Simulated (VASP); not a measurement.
Write the native input for VASP 6.6.1 that does the following.

```
Task                   : relaxation of cell and atoms
Functional             : PBEsol
Potentials or basis    : VASP PAW PBE potentials, release 64 (Ti_sv, Si)
Cutoff                 : 500 eV
k mesh                 : 13 × 13 × 13
Occupations            : fermi-dirac, width 0.08 eV
Spin                   : no spin polarisation
Dipole correction      : no
Further INCAR settings : ALGO = Normal; EDIFF = 1e-07; IBRION = 2; EDIFFG = -0.005; NSW = 60; ISIF = 3
```

The structure of TiSi (rocksalt type) lies in POSCAR:

```
TiSi
1.0
    0.0000000000      2.5539218996      2.5539218996
    2.5539218996      0.0000000000      2.5539218996
    2.5539218996      2.5539218996      0.0000000000
Ti Si
1 1
Direct
    0.0000000000      0.0000000000      0.0000000000
    0.5000000000      0.5000000000      0.5000000000
```

The input as run:

INCAR

```
  ALGO = Normal
  EDIFF = 1E-7
  EDIFFG = -0.005
  ENCUT = 500
  GGA = PS
  GGA_COMPAT = False
  IBRION = 2
  ISIF = 3
  ISMEAR = -1
  LASPH = True
  LCHARG = False
  LREAL = False
  LWAVE = False
  NELM = 120
  NELMIN = 4
  NSW = 60
  PREC = Accurate
  SIGMA = 0.08
```

KPOINTS

```
k-points
0
Gamma
  13 13 13
```

Potentials or basis: VASP PAW PBE potentials, release 64 (Ti_sv, Si).

Command:

```console
$ cat potpaw_PBE.64/Ti_sv/POTCAR potpaw_PBE.64/Si/POTCAR > POTCAR
$ mpirun -np 1 vasp_std > vasp.out
```

It gave:

```yaml
Relaxed_volume: 16.00 Å³/atom
Relaxed_cell: a = 3.563 Å, b = 3.563 Å, c = 3.563 Å, α = 60.00°, β = 60.00°, γ = 60.00°
Space_group_after_relaxing_to_0.1_Å: Fm-3m (No. 225)
Energy_gained_by_relaxing: 9.9 meV/atom
Ionic_steps: 3
Pressure_after_relaxing: 0.0 GPa
Band_gap_on_the_k_mesh: zero (bands 8 and 9 overlap by 0.55 eV)
```

Caveat: the PAW data sets were made with another functional, which shifts forces and pressure a little.

Wall time 100 s on 1 thread of Intel Xeon 8259CL, with other jobs on the host, peak memory 0.19 GiB.
